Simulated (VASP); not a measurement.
# MnS (Pm-3m) in VASP: single point with LDA+U

Aim: the single point of MnS with LDA+U.

Program: VASP 6.6.1. These are calculated values, not measurements. Logs are shortened: lines on timing, memory, paths and dates and some standing lists are left out, and cuts for length are marked.

## 1. The cell of the first run

It takes space group Pm-3m (No. 221, cubic). The conventional cell has a = 3.099 Å, b = 3.099 Å, c = 3.099 Å, α = 90.00°, β = 90.00°, γ = 90.00°. Within 3.5 Å of Mn (site symmetry m-3m) lie 8 S at 2.68 Å and 6 Mn at 3.10 Å. Within 3.5 Å of S (site symmetry m-3m) lie 8 Mn at 2.68 Å and 6 S at 3.10 Å.

## 2. Single point, LDA+U, collinear spin, ferromagnetic start

INCAR

```
SYSTEM = MnS
PREC     = Accurate       ! precision mode
ENCUT    = 500            ! plane-wave cutoff, eV
EDIFF    = 1E-6           ! SCF threshold, eV
ISMEAR   = 1              ! smearing method
SIGMA    = 0.2            ! smearing width, eV
LREAL    = .FALSE.        ! projectors in reciprocal space
LASPH    = .TRUE.         ! aspherical terms in the spheres
NELM     = 200            ! most SCF steps
ALGO     = Normal         ! electronic algorithm
ISIF     = 2              ! what is computed and relaxed
LWAVE    = .FALSE.        ! write WAVECAR
LCHARG   = .FALSE.        ! write CHGCAR
ISPIN    = 2              ! spin polarisation
MAGMOM   = 5.2 0          ! initial moments
LORBIT   = 11             ! projections on sites
LMAXMIX  = 4              ! l up to which the mixer works
LDAU     = .TRUE.         ! DFT+U
LDAUTYPE = 1            
LDAUL    = 2 -1           ! shell
LDAUU    = 3.9 0          ! U, eV
LDAUJ    = 0.9 0        
LDAUPRINT= 1            
NBANDS   = 20             ! bands
GGA_COMPAT= .FALSE.
```

KPOINTS

```
regular mesh
0
G
  9 9 9
  0 0 0
```

POSCAR

```
MnS
1.0
    3.0990400000      0.0000000000      0.0000000000
    0.0000000000      3.0990400000      0.0000000000
    0.0000000000      0.0000000000      3.0990400000
Mn S
1 1
Direct
    0.5000000000      0.5000000000      0.5000000000
    0.0000000000      0.0000000000      0.0000000000
```

Potentials or basis: VASP PAW LDA potentials, release 64 (Mn_pv, S).

On the command line:

```sh
$ cat potpaw_LDA.64/Mn_pv/POTCAR potpaw_LDA.64/S/POTCAR > POTCAR
$ mpirun -np 1 vasp_std > vasp.out
```

OUTCAR:

```text
SYSTEM = MnS
   PREC = Accurate
   ENCUT = 500
   EDIFF = 1E-6
   ISMEAR = 1
   LREAL = .FALSE.
   LASPH = .TRUE.
   NELM = 200
   ISIF = 2
   ISPIN = 2
   LORBIT = 11

 ion  position               nearest neighbor table
   1  0.500  0.500  0.500-   2 2.68   2 2.68   2 2.68   2 2.68   2 2.68   2 2.68   2 2.68   2 2.68

   2  0.000  0.000  0.000-   1 2.68   1 2.68   1 2.68   1 2.68   1 2.68   1 2.68   1 2.68   1 2.68

  LATTYP: Found a simple cubic cell.
 ALAT       =     3.0990400000

  Lattice vectors:

 A1 = (   3.0990400000,   0.0000000000,   0.0000000000)
 A2 = (   0.0000000000,   3.0990400000,   0.0000000000)
 A3 = (   0.0000000000,   0.0000000000,   3.0990400000)

Analysis of symmetry for initial positions (statically):
=====================================================================
 Subroutine PRICEL returns:
 Original cell was already a primitive cell.

 Routine SETGRP: Setting up the symmetry group for a
 simple cubic supercell.

 Subroutine GETGRP returns: Found 48 space group operations
 (whereof 48 operations were pure point group operations)
 out of a pool of 48 trial point group operations.

The static configuration has the point symmetry O_h .

Analysis of symmetry for dynamics (positions and initial velocities):
=====================================================================
 Subroutine PRICEL returns:
 Original cell was already a primitive cell.

 Routine SETGRP: Setting up the symmetry group for a
 simple cubic supercell.

 Subroutine GETGRP returns: Found 48 space group operations
 (whereof 48 operations were pure point group operations)
 out of a pool of 48 trial point group operations.

The dynamic configuration has the point symmetry O_h .

Analysis of structural, dynamic, and magnetic symmetry:
=====================================================================
 Subroutine PRICEL returns:
 Original cell was already a primitive cell.

 Routine SETGRP: Setting up the symmetry group for a
 simple cubic supercell.

 Subroutine GETGRP returns: Found 48 space group operations
 (whereof 48 operations were pure point group operations)
 out of a pool of 48 trial point group operations.

The overall configuration has the point symmetry O_h .

 Subroutine INISYM returns: Found 48 space group operations
 (whereof 48 operations are pure point group operations),
 and found     1 'primitive' translations

----------------------------------------------------------------------------------------

                                     Primitive cell

  volume of cell :      29.7633

  direct lattice vectors                    reciprocal lattice vectors
     3.099040000  0.000000000  0.000000000     0.322680572  0.000000000  0.000000000
     0.000000000  3.099040000  0.000000000     0.000000000  0.322680572  0.000000000
     0.000000000  0.000000000  3.099040000     0.000000000  0.000000000  0.322680572

  length of vectors
     3.099040000  3.099040000  3.099040000     0.322680572  0.322680572  0.322680572

  position of ions in fractional coordinates (direct lattice)
     0.500000000  0.500000000  0.500000000
     0.000000000  0.000000000  0.000000000

  ion indices of the primitive-cell ions
   primitive index   ion index
                 1           1
                 2           2

----------------------------------------------------------------------------------------

 KPOINTS: regular mesh

Automatic generation of k-mesh.
 Grid dimensions read from file:
 generate k-points for:    9    9    9

 Generating k-lattice:

  Cartesian coordinates                     Fractional coordinates (reciprocal lattice)
     0.035853397  0.000000000  0.000000000     0.111111111  0.000000000  0.000000000
[... 64 lines left out ...]
   NFREE  =      0    steps in history (QN), initial steepest desc. (CG)
   ISIF   =      2    stress and relaxation
   ISYM   =      2    0-nonsym 1-usesym 2-fastsym
   POTIM  = 0.5000    time-step for ionic-motion
   TEBEG  =    0.0;   TEEND  =   0.0 temperature during run
   PSTRESS=    0.0 pullay stress
   NELECT =      19.0000    total number of electrons
   NUPDOWN=      -1.0000    fix difference up-down
   EMIN   =  10.00;   EMAX   =-10.00  energy-range for DOS
   EFERMI =   0.00;   METHOD = LEGACY
   ISMEAR =     1;   SIGMA  =   0.20  broadening in eV -4-tet -1-fermi 0-gaus
   EFERMI_NEDOS =   21; number of points for ismear=-14 and -15
   IALGO  =     38    algorithm
   IMIX   =      4    mixing-type and parameters
     AMIX     =   0.40;   BMIX     =  1.00
     AMIX_MAG =   1.60;   BMIX_MAG =  1.00
  volume/ion in A,a.u.               =      14.88       100.43
  Fermi-wavevector in a.u.,A,eV,Ry     =   1.409610  2.663776 27.034766  1.986999
  Thomas-Fermi vector in A             =   2.531648
   LORBIT       =     11    0 simple, 1 ext, 2 COOP (PROOUT), +10 PAW based schemes
 LDA+U is selected, type is set to LDAUTYPE =  1
   angular momentum for each species LDAUL =     2   -1
   U (eV)           for each species LDAUU =   3.9  0.0
   J (eV)           for each species LDAUJ =   0.9  0.0
   GGA     = CA    functional components
   LHFCALC =     F    Hartree Fock is set to
   AEXX    =    0.0000 exact exchange contribution
   IVDW    =     0    specifies the selected vdW correction
   LEPSILON=     F    determine dielectric tensor
   LRPA    =     F    only Hartree local field effects (RPA)
 spin polarized calculation
 Methfessel and Paxton  Order N= 1 SIGMA  =   0.20
  energy-cutoff  :      500.00
  volume of cell :       29.76
 maximum number of plane-waves:       768
 NGX is ok and might be reduce to    24

atom =   1  type =  1  l = 2

 onsite density matrix

spin component  1

  0.9317 -0.0000  0.0000  0.0000  0.0000
 -0.0000  0.9317  0.0000  0.0000  0.0000
  0.0000  0.0000  0.9133  0.0000  0.0000
  0.0000  0.0000  0.0000  0.9317  0.0000
  0.0000  0.0000  0.0000  0.0000  0.9133

spin component  2

  0.0814  0.0000  0.0000  0.0000  0.0000
  0.0000  0.0814 -0.0000  0.0000  0.0000
  0.0000 -0.0000  0.0635 -0.0000  0.0000
  0.0000  0.0000 -0.0000  0.0814 -0.0000
  0.0000  0.0000  0.0000 -0.0000  0.0635

 occupancies and eigenvectors

  o =  0.0635  v =  0.0000  0.0000  0.0000  0.0000  0.0000  0.0000 -0.0000 -0.9896 -0.0000  0.1436      0.0000  0.0000  0.0000  0.0000  0.0000  0.0000  0.0000  0.0000  0.0000  0.0000
  o =  0.0635  v =  0.0000  0.0000  0.0000  0.0000  0.0000 -0.0000 -0.0000  0.1436  0.0000  0.9896      0.0000  0.0000  0.0000  0.0000  0.0000  0.0000  0.0000  0.0000  0.0000  0.0000
  o =  0.0814  v =  0.0000  0.0000  0.0000  0.0000  0.0000  0.0198  0.3067  0.0000 -0.9516  0.0000      0.0000  0.0000  0.0000  0.0000  0.0000  0.0000  0.0000  0.0000  0.0000  0.0000
  o =  0.0814  v =  0.0000  0.0000  0.0000  0.0000  0.0000  0.0106 -0.9518  0.0000 -0.3065 -0.0000      0.0000  0.0000  0.0000  0.0000  0.0000  0.0000  0.0000  0.0000  0.0000  0.0000
  o =  0.0814  v =  0.0000  0.0000  0.0000  0.0000  0.0000  0.9997  0.0040  0.0000  0.0221  0.0000      0.0000  0.0000  0.0000  0.0000  0.0000  0.0000  0.0000  0.0000  0.0000  0.0000
  o =  0.9133  v =  0.0000  0.0000 -0.9777 -0.0000  0.2102  0.0000  0.0000  0.0000  0.0000  0.0000      0.0000  0.0000  0.0000  0.0000  0.0000  0.0000  0.0000  0.0000  0.0000  0.0000
  o =  0.9133  v =  0.0000  0.0000 -0.2102 -0.0000 -0.9777  0.0000  0.0000  0.0000  0.0000  0.0000      0.0000  0.0000  0.0000  0.0000  0.0000  0.0000  0.0000  0.0000  0.0000  0.0000
  o =  0.9317  v =  0.0000  0.8954 -0.0000  0.4452  0.0000  0.0000  0.0000  0.0000  0.0000  0.0000      0.0000  0.0000  0.0000  0.0000  0.0000  0.0000  0.0000  0.0000  0.0000  0.0000
  o =  0.9317  v =  0.0000 -0.4452 -0.0000  0.8954 -0.0000  0.0000  0.0000  0.0000  0.0000  0.0000      0.0000  0.0000  0.0000  0.0000  0.0000  0.0000  0.0000  0.0000  0.0000  0.0000
  o =  0.9317  v =  1.0000  0.0000  0.0000  0.0000  0.0000  0.0000  0.0000  0.0000  0.0000  0.0000      0.0000  0.0000  0.0000  0.0000  0.0000  0.0000  0.0000  0.0000  0.0000  0.0000

 number of electron      18.9999977 magnetization       4.5835881

 Free energy of the ion-electron system (eV)
  ---------------------------------------------------
  ext. energy  EPLUGINS =         0.00000000
  ---------------------------------------------------
  free energy    TOTEN  =       -12.94067912 eV

  energy without entropy =      -12.94214886  energy(sigma->0) =      -12.94116903

 E-fermi :   8.5314     XC(G=0): -11.9099

 val. band max:        8.5228728628   @ k =   0.3333   0.1111   0.0000
 cond. band min:       8.5342319730   @ k =   0.4444   0.4444   0.0000
 fundamental gap:      0.0113591102
 Fermi energy:         8.5314243836

 spin component 1

 k-point     1 :       0.0000    0.0000    0.0000
  band No.  band energies     occupation
      1     -41.6938      1.00000
      2     -41.6938      1.00000
      3     -41.6938      1.00000
      4      -6.9157      1.00000
      5       3.2576      1.00000
      6       3.2576      1.00000
[... 1097 lines left out ...]
     19      25.6711      0.00000
     20      25.7232      0.00000

 [... further k-points ...]

------------------------ aborting loop because EDIFF is reached ----------------------------------------

  FORCE on cell =-STRESS in cart. coord.  units (eV):
  Direction    XX          YY          ZZ          XY          YZ          ZX
  --------------------------------------------------------------------------------------
  -------------------------------------------------------------------------------------
  Total        0.7525057      0.7525057      0.7525057     -0.0000000      0.0000000     -0.0000000
  in kB       40.5078141     40.5078141     40.5078141     -0.0000000      0.0000000     -0.0000000
  external PRESSURE =      40.5078141 kB  Pullay stress =       0.0000000 kB

 VOLUME and BASIS-vectors are now :
 -----------------------------------------------------------------------------
  energy-cutoff  :      500.00
  volume of cell :       29.76
      direct lattice vectors                 reciprocal lattice vectors
     3.099040000  0.000000000  0.000000000     0.322680572  0.000000000  0.000000000
     0.000000000  3.099040000  0.000000000     0.000000000  0.322680572  0.000000000
     0.000000000  0.000000000  3.099040000     0.000000000  0.000000000  0.322680572

 POSITION                                       TOTAL-FORCE (eV/Angst)
 -----------------------------------------------------------------------------------
      1.54952      1.54952      1.54952         0.000000      0.000000      0.000000
      0.00000      0.00000      0.00000         0.000000      0.000000      0.000000
 -----------------------------------------------------------------------------------
    total drift:                                0.000000      0.000000     -0.000000

  FREE ENERGIE OF THE ION-ELECTRON SYSTEM (eV)
  ---------------------------------------------------
  free  energy   TOTEN  =       -12.9406791192 eV

  energy  without entropy=      -12.9421488634  energy(sigma->0) =      -12.94116903

 total charge

# of ion       s       p       d       tot
------------------------------------------
    1        0.229   6.179   4.973  11.381
    2        1.359   2.368   0.000   3.727
--------------------------------------------------
tot          1.588   8.547   4.973  15.108

 magnetization (x)

# of ion       s       p       d       tot
------------------------------------------
    1        0.009   0.031   4.242   4.282
    2        0.026   0.038   0.000   0.064
--------------------------------------------------
tot          0.036   0.069   4.242   4.346
```

Wall time 13 s (1 thread of Intel Xeon 8481C, shared host); peak memory 0.15 GiB.

Results:

```yaml
Free_energy: -12.9407 eV
Pressure: 4.1 GPa
Net_moment: 4.58 μB per cell
Site_moments: Mn +4.28; S +0.06 μB
Valence_electrons_inside_the_program's_atomic_spheres: Mn 11.38; S 3.73
```

Levels at points of the mesh, in eV from the Fermi level:
Spin up:
| k point | band 10 | band 11 | band 12 | band 13 | band 14 | band 15 |
| --- | --- | --- | --- | --- | --- | --- |
| (0.00, 0.00, 0.00) | -1.76 | -1.76 | -1.76 | 1.57 | 6.37 | 6.37 |
Spin down:
| k point | band 3 | band 4 | band 5 | band 6 | band 7 | band 8 | band 9 | band 10 | band 11 | band 12 |
| --- | --- | --- | --- | --- | --- | --- | --- | --- | --- | --- |
| (0.00, 0.00, 0.00) | -46.01 | -15.18 | -1.51 | -1.51 | -1.51 | -0.48 | -0.48 | 2.18 | 2.18 | 2.18 |

Eigenvalues of the final occupation matrices:
```csv
site,spin,trace,eigenvalues
site 1 d,1,4.62,0.91 0.91 0.93 0.93 0.93
site 1 d,2,0.37,0.06 0.06 0.08 0.08 0.08
```

Caveat: the cell stands under pressure; a cell with one magnetic atom can't hold antiferromagnetic order, which such compounds often take. The state reached can hang on the start; a lower one may exist.
